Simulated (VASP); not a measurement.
# Al20SiCl4 in VASP: a series of runs

The runs below take Al20SiCl4 through single point, with PBE.

All numbers are computed with VASP 6.6.1; they aren't measurements. Logs are shortened: lines on timing, memory, paths and dates and some standing lists are left out, and cuts for length are marked.

## 1. The cell of the first run

The cell holds a slab with vacuum, 25 atoms: a = 5.728 Å, b = 5.728 Å, c = 21.100 Å, α = 90.00°, β = 90.00°, γ = 90.00°.

## 2. Single point, PBE

The input, INCAR:

```
PREC = Accurate
ENCUT = 400
EDIFF = 1E-6
ISMEAR = 0
SIGMA = 0.15
LREAL = False
LASPH = True
NELM = 120
ALGO = Normal
ISIF = 2
LWAVE = False
LCHARG = False
GGA = PE
NBANDS = 64
GGA_COMPAT = False
NELMDL = -8
```

The input, KPOINTS:

```
Automatic mesh
0
Gamma
  4 4 1
```

The input, POSCAR:

```
Al20SiCl4
1.0
    5.7275650000      0.0000000000      0.0000000000
    0.0000000000      5.7275650000      0.0000000000
    0.0000000000      0.0000000000     21.1000000000
Al Si Cl
20 1 4
Direct
    0.0000000000      0.0000000000      0.0473934123
    0.4999999127      0.0000000000      0.0473934123
    0.0000000000      0.4999999127      0.0473934123
    0.4999999127      0.4999999127      0.0473934123
    0.2497907924      0.2502325159      0.1432997630
    0.7496229200      0.2502335635      0.1433317062
    0.2497459217      0.7503584857      0.1433244550
    0.7496480616      0.7503904364      0.1433546445
   -0.0006809176      0.0007751985      0.2391293365
    0.4992220953      0.0006763782      0.2390651185
   -0.0005358298      0.5007534615      0.2391535071
    0.4993175983      0.5005181085      0.2390619905
    0.2494087802      0.2508434212      0.3349687678
    0.7486317484      0.2507982013      0.3349143128
    0.2494714595      0.7510844486      0.3348043128
    0.7486287803      0.7510795600      0.3347574882
   -0.0006454750     -0.0003394113      0.4305684834
    0.4994873039      0.0013997222      0.4311614692
   -0.0015409690      0.5011054436      0.4303691943
    0.4983955660      0.5016178778      0.4310127962
   -0.0024965234      0.4869592925      0.6788376303
   -0.0394401460      0.3088244306      0.5982083886
    0.3424980773      0.5399070984      0.6974275355
   -0.1597757511      0.8046644604      0.6684427488
   -0.1435725304      0.3182663139      0.7556673460
```

Potentials or basis: VASP PAW PBE potentials, release 64 (Al, Si, Cl).

Launch:

```sh
cat potpaw_PBE.64/Al/POTCAR potpaw_PBE.64/Si/POTCAR potpaw_PBE.64/Cl/POTCAR > POTCAR
mpirun -np 1 vasp_std > vasp.out
```

OUTCAR:

```text
PREC = Accurate
   ENCUT = 400
   EDIFF = 1E-6
   ISMEAR = 0
   LREAL = False
   LASPH = True
   NELM = 120
   ISIF = 2
   GGA = PE
   NELMDL = -8

 ion  position               nearest neighbor table
   1  0.000  0.000  0.047-   7 2.86   5 2.86   8 2.86   3 2.86   2 2.86   3 2.86   2 2.86   6 2.87

   2  0.500  0.000  0.047-   8 2.86   6 2.86   7 2.86   4 2.86   1 2.86   1 2.86   4 2.86   5 2.86

   3  0.000  0.500  0.047-   5 2.86   7 2.86   6 2.86   4 2.86   1 2.86   1 2.86   4 2.86   8 2.87

   4  0.500  0.500  0.047-   6 2.86   5 2.86   8 2.86   3 2.86   2 2.86   2 2.86   3 2.86   7 2.86

   5  0.250  0.250  0.143-  10 2.86  12 2.86   9 2.86   3 2.86   4 2.86   6 2.86   1 2.86   7 2.86
                             2 2.86  11 2.86   7 2.86   6 2.86
   6  0.750  0.250  0.143-   9 2.86  10 2.86   4 2.86  12 2.86  11 2.86   5 2.86   2 2.86   8 2.86
                             3 2.86   8 2.86   5 2.86   1 2.87
   7  0.250  0.750  0.143-  12 2.86  10 2.86  11 2.86   1 2.86   2 2.86   5 2.86   8 2.86   3 2.86
                             9 2.86   8 2.86   5 2.86   4 2.86
   8  0.750  0.750  0.143-  11 2.86  12 2.86   9 2.86   2 2.86  10 2.86   6 2.86   7 2.86   1 2.86
                             4 2.86   7 2.86   6 2.86   3 2.87
   9  0.999  0.001  0.239-   6 2.86  15 2.86  16 2.86   8 2.86   5 2.86  13 2.86  14 2.86  10 2.86
                            11 2.86   7 2.86  11 2.86  10 2.86
  10  0.499  0.001  0.239-  16 2.86   5 2.86  15 2.86   7 2.86   6 2.86  14 2.86   8 2.86  13 2.86
                            12 2.86   9 2.86   9 2.86  12 2.86
  11  0.999  0.501  0.239-   8 2.86  15 2.86  13 2.86   7 2.86  16 2.86   6 2.86  14 2.86  12 2.86
                             9 2.86   9 2.86   5 2.86  12 2.86
[... 12 lines left out ...]
  18  0.499  0.001  0.431-  20 2.86  17 2.86  14 2.86  17 2.86  20 2.87  13 2.87  16 2.87  15 2.87

  19  0.998  0.501  0.430-  17 2.86  14 2.86  16 2.86  13 2.86  15 2.86  20 2.86  20 2.86  17 2.87

  20  0.498  0.502  0.431-  18 2.86  15 2.86  19 2.86  19 2.86  13 2.86  18 2.87  16 2.87  14 2.87

  21  0.998  0.487  0.679-  22 2.00  23 2.04  24 2.04  25 2.05
  22  0.961  0.309  0.598-  21 2.00
  23  0.342  0.540  0.697-  21 2.04
  24  0.840  0.805  0.668-  21 2.04
  25  0.856  0.318  0.756-  21 2.05

  LATTYP: Found a simple tetragonal cell.
 ALAT       =     5.7275650000
 C/A-ratio  =     3.6839389863

  Lattice vectors:

 A1 = (   5.7275650000,   0.0000000000,   0.0000000000)
 A2 = (   0.0000000000,   5.7275650000,   0.0000000000)
 A3 = (   0.0000000000,   0.0000000000,  21.1000000000)

Analysis of symmetry for initial positions (statically):
=====================================================================
 Subroutine PRICEL returns:
 Original cell was already a primitive cell.

 Routine SETGRP: Setting up the symmetry group for a
 simple tetragonal supercell.

 Subroutine GETGRP returns: Found  1 space group operations
 (whereof  1 operations were pure point group operations)
 out of a pool of 16 trial point group operations.

The static configuration has the point symmetry C_1 .

Analysis of symmetry for dynamics (positions and initial velocities):
=====================================================================
 Subroutine PRICEL returns:
 Original cell was already a primitive cell.

 Routine SETGRP: Setting up the symmetry group for a
 simple tetragonal supercell.

 Subroutine GETGRP returns: Found  1 space group operations
 (whereof  1 operations were pure point group operations)
 out of a pool of 16 trial point group operations.

The dynamic configuration has the point symmetry C_1 .

 Subroutine INISYM returns: Found  1 space group operations
 (whereof  1 operations are pure point group operations),
 and found     1 'primitive' translations

----------------------------------------------------------------------------------------

                                     Primitive cell

  volume of cell :     692.1855

  direct lattice vectors                    reciprocal lattice vectors
     5.727565000  0.000000000  0.000000000     0.174594265  0.000000000  0.000000000
     0.000000000  5.727565000  0.000000000     0.000000000  0.174594265  0.000000000
     0.000000000  0.000000000 21.100000000     0.000000000  0.000000000  0.047393365

  length of vectors
     5.727565000  5.727565000 21.100000000     0.174594265  0.174594265  0.047393365

  position of ions in fractional coordinates (direct lattice)
     0.000000000  0.000000000  0.047393412
     0.499999913  0.000000000  0.047393412
     0.000000000  0.499999913  0.047393412
     0.499999913  0.499999913  0.047393412
     0.249790792  0.250232516  0.143299763
     0.749622920  0.250233563  0.143331706
[... 17 lines left out ...]
     0.840224249  0.804664460  0.668442749
     0.856427470  0.318266314  0.755667346

  ion indices of the primitive-cell ions
   primitive index   ion index
                 1           1
                 2           2
                 3           3
                 4           4
                 5           5
                 6           6
[... 17 lines left out ...]
                24          24
                25          25

----------------------------------------------------------------------------------------

 KPOINTS: Automatic mesh

Automatic generation of k-mesh.
 Grid dimensions read from file:
 generate k-points for:    4    4    1

 Generating k-lattice:

  Cartesian coordinates                     Fractional coordinates (reciprocal lattice)
     0.043648566  0.000000000  0.000000000     0.250000000  0.000000000  0.000000000
     0.000000000  0.043648566  0.000000000     0.000000000  0.250000000  0.000000000
     0.000000000  0.000000000  0.047393365     0.000000000  0.000000000  1.000000000

  Length of vectors
     0.043648566  0.043648566  0.047393365

  Shift w.r.t. Gamma in fractional coordinates (k-lattice)
     0.000000000  0.000000000  0.000000000

 Subroutine IBZKPT returns following result:
 ===========================================

 Found     10 irreducible k-points:

 Following reciprocal coordinates:
            Coordinates               Weight
  0.000000  0.000000  0.000000      1.000000
  0.250000  0.000000  0.000000      2.000000
  0.000000  0.250000  0.000000      2.000000
  0.500000  0.000000  0.000000      1.000000
  0.000000  0.500000  0.000000      1.000000
  0.250000  0.250000  0.000000      2.000000
 -0.250000  0.250000  0.000000      2.000000
  0.500000  0.250000  0.000000      2.000000
 -0.250000  0.500000  0.000000      2.000000
  0.500000  0.500000  0.000000      1.000000
   k-points           NKPTS =     10   k-points in BZ     NKDIM =     10   number of bands    NBANDS=     64
   number of dos      NEDOS =    301   number of ions     NIONS =     25
   total plane-waves  NPLWV = 224000
   dimension x,y,z NGX =    40 NGY =   40 NGZ =  140
   dimension x,y,z NGXF=    80 NGYF=   80 NGZF=  280
   ions per type =              20   1   4
   NGX,Y,Z   is equivalent  to a cutoff of  11.61, 11.61, 11.03 a.u.
   NGXF,Y,Z  is equivalent  to a cutoff of  23.22, 23.22, 22.06 a.u.
 SYSTEM =  unknown system
   PREC   = accura    normal or accurate (medium, high low for compatibility)
   ISTART =      0    job   : 0-new  1-cont  2-samecut
   ICHARG =      2    charge: 1-file 2-atom 10-const
   ISPIN  =      1    spin polarized calculation?
   LNONCOLLINEAR =      F non collinear calculations
   LSORBIT =      F    spin-orbit coupling
   LASPH  =      T    aspherical Exc in radial PAW
   ENCUT  =  400.0 eV  29.40 Ry    5.42 a.u.   9.34  9.34 34.41*2*pi/ulx,y,z
   NELM   =    120;   NELMIN=  2; NELMDL= -8     # of ELM steps
   EDIFF  = 0.1E-05   stopping-criterion for ELM
   LREAL  =      F    real-space projection
[... 7 lines left out ...]
   TEBEG  =    0.0;   TEEND  =   0.0 temperature during run
   PSTRESS=    0.0 pullay stress
   NELECT =      92.0000    total number of electrons
   NUPDOWN=      -1.0000    fix difference up-down
   EMIN   =  10.00;   EMAX   =-10.00  energy-range for DOS
   EFERMI =   0.00;   METHOD = LEGACY
   ISMEAR =     0;   SIGMA  =   0.15  broadening in eV -4-tet -1-fermi 0-gaus
   EFERMI_NEDOS =   21; number of points for ismear=-14 and -15
   IALGO  =     38    algorithm
   IMIX   =      4    mixing-type and parameters
     AMIX     =   0.40;   BMIX     =  1.00
     AMIX_MAG =   1.60;   BMIX_MAG =  1.00
  volume/ion in A,a.u.               =      27.69       186.84
  Fermi-wavevector in a.u.,A,eV,Ry     =   0.835468  1.578806  9.496964  0.698007
  Thomas-Fermi vector in A             =   1.949032
   LORBIT       =      0    0 simple, 1 ext, 2 COOP (PROOUT), +10 PAW based schemes
   GGA     = PE    functional components
   LHFCALC =     F    Hartree Fock is set to
   AEXX    =    0.0000 exact exchange contribution
   IVDW    =     0    specifies the selected vdW correction
   LEPSILON=     F    determine dielectric tensor
   LRPA    =     F    only Hartree local field effects (RPA)
 non-spin polarized calculation
 Gauss-broadening in eV      SIGMA  =   0.15
  energy-cutoff  :      400.00
  volume of cell :      692.19
 maximum number of plane-waves:     12620
 NGX is ok and might be reduce to    40
   NGX = 19   NGY = 19   NGZ = 69

 number of electron      92.0000004 magnetization

 Free energy of the ion-electron system (eV)
  ---------------------------------------------------
  ext. energy  EPLUGINS =         0.00000000
  ---------------------------------------------------
  free energy    TOTEN  =       -89.85387918 eV

  energy without entropy =      -89.70625410  energy(sigma->0) =      -89.78006664

 E-fermi :   3.0796     XC(G=0):  -7.3615

 val. band max:        3.0662842742   @ k =   0.2500   0.0000   0.0000
 cond. band min:       3.1186228331   @ k =   0.5000   0.2500   0.0000
 fundamental gap:      0.0523385588
 Fermi energy:         3.0795976038

 k-point     1 :       0.0000    0.0000    0.0000
  band No.  band energies     occupation
      1     -15.1685      2.00000
      2     -14.0567      2.00000
      3     -13.7224      2.00000
      4     -13.6869      2.00000
      5      -7.7637      2.00000
      6      -6.8470      2.00000
[... 599 lines left out ...]
     57       4.8025      0.00000
     58       4.8068      0.00000
 [bands above 58 left out]

------------------------ aborting loop because EDIFF is reached ----------------------------------------

  FORCE on cell =-STRESS in cart. coord.  units (eV):
  Direction    XX          YY          ZZ          XY          YZ          ZX
  --------------------------------------------------------------------------------------
  -------------------------------------------------------------------------------------
  Total       -5.6880447     -5.3926249      1.5397829      0.3398263      0.7790887      0.2365522
  in kB      -13.1659159    -12.4821181      3.5640810      0.7865840      1.8033290      0.5475389
  external PRESSURE =      -7.3613176 kB  Pullay stress =       0.0000000 kB

 VOLUME and BASIS-vectors are now :
 -----------------------------------------------------------------------------
  energy-cutoff  :      400.00
  volume of cell :      692.19
      direct lattice vectors                 reciprocal lattice vectors
     5.727565000  0.000000000  0.000000000     0.174594265  0.000000000  0.000000000
     0.000000000  5.727565000  0.000000000     0.000000000  0.174594265  0.000000000
     0.000000000  0.000000000 21.100000000     0.000000000  0.000000000  0.047393365

 POSITION                                       TOTAL-FORCE (eV/Angst)
 -----------------------------------------------------------------------------------
      0.00000      0.00000      1.00000        -0.001926     -0.003618     -0.018778
      2.86378      0.00000      1.00000        -0.000458     -0.001368     -0.024427
      0.00000      2.86378      1.00000        -0.001417      0.005988     -0.011226
      2.86378      2.86378      1.00000        -0.001195      0.004208     -0.018798
      1.43069      1.43322      3.02362        -0.000526      0.000225      0.002052
      4.29351      1.43323      3.02430         0.000371      0.000116      0.001035
[... 17 lines left out ...]
      4.81244      4.60877     14.10414         0.122890     -0.262696      0.033995
      4.90524      1.82289     15.94458         0.121356      0.113055     -0.225528
 -----------------------------------------------------------------------------------
    total drift:                                0.000441      0.000489     -0.002309

  FREE ENERGIE OF THE ION-ELECTRON SYSTEM (eV)
  ---------------------------------------------------
  free  energy   TOTEN  =       -89.8538791770 eV

  energy  without entropy=      -89.7062541039  energy(sigma->0) =      -89.78006664
```

Wall time 17 min (1 thread of Oxide Virtual Turin-like, shared host); peak memory 0.59 GiB.

Results:

```
Free energy            : -89.8539 eV
Largest force          : 1.079 eV/Å
Band gap on the k mesh : zero (bands 46 and 47 overlap by 0.67 eV)
```

Forces in eV/Å, atoms in the order of the input:
```
Al  -0.002 -0.004 -0.019
Al   0.000 -0.001 -0.024
Al  -0.001  0.006 -0.011
Al  -0.001  0.004 -0.019
Al  -0.001  0.000  0.002
Al   0.000  0.000  0.001
Al   0.000  0.000  0.001
Al   0.000  0.000  0.000
Al   0.000 -0.001 -0.001
Al   0.001  0.000 -0.003
Al  -0.001 -0.001 -0.001
Al   0.001  0.000 -0.002
Al   0.001 -0.001 -0.006
Al   0.000 -0.001 -0.003
Al   0.001  0.000 -0.003
Al   0.000  0.000 -0.001
Al  -0.001  0.003 -0.001
Al  -0.003 -0.001  0.003
Al   0.004  0.001 -0.009
Al   0.002 -0.003  0.002
Si   0.109  0.554  0.920
Cl  -0.090 -0.349 -0.584
Cl  -0.265 -0.056 -0.051
Cl   0.123 -0.263  0.034
Cl   0.121  0.113 -0.226
```

Levels at points of the mesh, in eV from the Fermi level:
| k point | band 43 | band 44 | band 45 | band 46 | band 47 | band 48 |
| --- | --- | --- | --- | --- | --- | --- |
| (0.00, 0.00, 0.00) | -1.41 | -1.31 | -0.66 | -0.45 | -0.45 | -0.20 |
| (0.50, 0.00, 0.00) | -1.06 | -1.05 | -0.94 | -0.93 | -0.19 | -0.18 |
| (0.00, 0.50, 0.00) | -1.06 | -1.06 | -0.94 | -0.93 | -0.18 | -0.18 |
| (0.50, 0.50, 0.00) | -0.07 | -0.04 | 0.23 | 0.23 | 0.23 | 0.23 |

Caveat: there is no dipole correction, which matters where the two faces differ.

## 3. Single point, PBE

The input, INCAR:

```
SYSTEM = Al20SiCl4
PREC = Accurate ; ENCUT = 400
EDIFF = 1E-6 ; ISMEAR = 0
SIGMA = 0.15 ; LREAL = .FALSE.
LASPH = .TRUE. ; NELM = 120
ALGO = Normal ; ISIF = 2
LWAVE = .FALSE. ; LCHARG = .FALSE.
GGA = PE ; NBANDS = 64
GGA_COMPAT = .FALSE. ; NELMDL = -8
```

The input, KPOINTS:

```
regular mesh
0
G
  4 4 1
  0 0 0
```

The input, POSCAR:

```
Al20SiCl4
1.0
    5.7275650000      0.0000000000      0.0000000000
    0.0000000000      5.7275650000      0.0000000000
    0.0000000000      0.0000000000     21.1000000000
Al Si Cl
20 1 4
Direct
    0.0000000000      0.0000000000      0.0473933649
    0.4999999127      0.0000000000      0.0473933649
    0.0000000000      0.4999999127      0.0473933649
    0.4999999127      0.4999999127      0.0473933649
    0.2497412077      0.2502899574      0.1429327488
    0.7493320460      0.2503517638      0.1429890047
    0.2496177695      0.7505418097      0.1429942654
    0.7494537382      0.7505444286      0.1430562559
   -0.0009855846      0.0012551582      0.2387604739
    0.4986981379      0.0011456876      0.2385700948
   -0.0008996842      0.5011855824      0.2388279621
    0.4988594630      0.5006120402      0.2385714692
    0.2493539576      0.2512912555      0.3346077251
    0.7473870659      0.2512317189      0.3344060664
    0.2494709357      0.7517725246      0.3340636019
    0.7473219422      0.7516995442      0.3338974882
   -0.0015692533     -0.0018761900      0.4289190521
    0.4988571932      0.0020740053      0.4304810427
   -0.0028472833      0.5024548827      0.4286754976
    0.4978745767      0.5028248479      0.4301909953
    0.0005454325      0.4832374665      0.6612687678
    0.0191625935      0.2842033220      0.5816396209
    0.3271290679      0.5708259967      0.6892428436
   -0.1770155380      0.7794944274      0.6397332227
   -0.1577204274      0.3059581166      0.7331472512
```

Potentials or basis: VASP PAW PBE potentials, release 64 (Al, Si, Cl).

Launch:

```sh
cat potpaw_PBE.64/Al/POTCAR potpaw_PBE.64/Si/POTCAR potpaw_PBE.64/Cl/POTCAR > POTCAR
mpirun -np 1 vasp_std > vasp.out
```

Wall time 15 min (1 thread of Oxide Virtual Turin-like, shared host); peak memory 0.59 GiB.

Results (log left out):

```
Free energy            : -89.8324 eV
Largest force          : 0.171 eV/Å
Band gap on the k mesh : zero (bands 46 and 47 overlap by 0.66 eV)
```

Forces in eV/Å, atoms in the order of the input:
```
Al  -0.003 -0.013 -0.024
Al  -0.001 -0.006 -0.043
Al  -0.004  0.017 -0.008
Al   0.001  0.011 -0.031
Al  -0.001  0.000 -0.003
Al   0.000  0.000 -0.004
Al   0.000  0.000 -0.003
Al   0.000  0.000 -0.005
Al   0.000 -0.001 -0.007
Al   0.002 -0.001 -0.010
Al  -0.001  0.000 -0.006
Al   0.001  0.000 -0.008
Al   0.003 -0.002 -0.015
Al  -0.001 -0.002 -0.010
Al   0.002 -0.001 -0.011
Al  -0.001  0.000 -0.006
Al  -0.002  0.003 -0.010
Al  -0.006 -0.002 -0.004
Al   0.006 -0.002 -0.016
Al   0.003 -0.004 -0.005
Si  -0.001  0.076  0.153
Cl   0.038 -0.016  0.014
Cl  -0.100  0.008  0.079
Cl   0.024 -0.091  0.010
Cl   0.041  0.028 -0.027
```

Levels at points of the mesh, in eV from the Fermi level:
```csv
k point,band 43,band 44,band 45,band 46,band 47,band 48
"(0.00, 0.00, 0.00)",-1.42,-1.32,-0.68,-0.45,-0.45,-0.21
"(0.50, 0.00, 0.00)",-1.07,-1.02,-0.94,-0.91,-0.20,-0.19
"(0.00, 0.50, 0.00)",-1.07,-1.03,-0.93,-0.92,-0.20,-0.19
"(0.50, 0.50, 0.00)",-0.06,0.03,0.21,0.21,0.21,0.22
```

Caveat: there is no dipole correction, which matters where the two faces differ.

The gap in the log of VASP goes by the Fermi energy; the results here count the filled bands.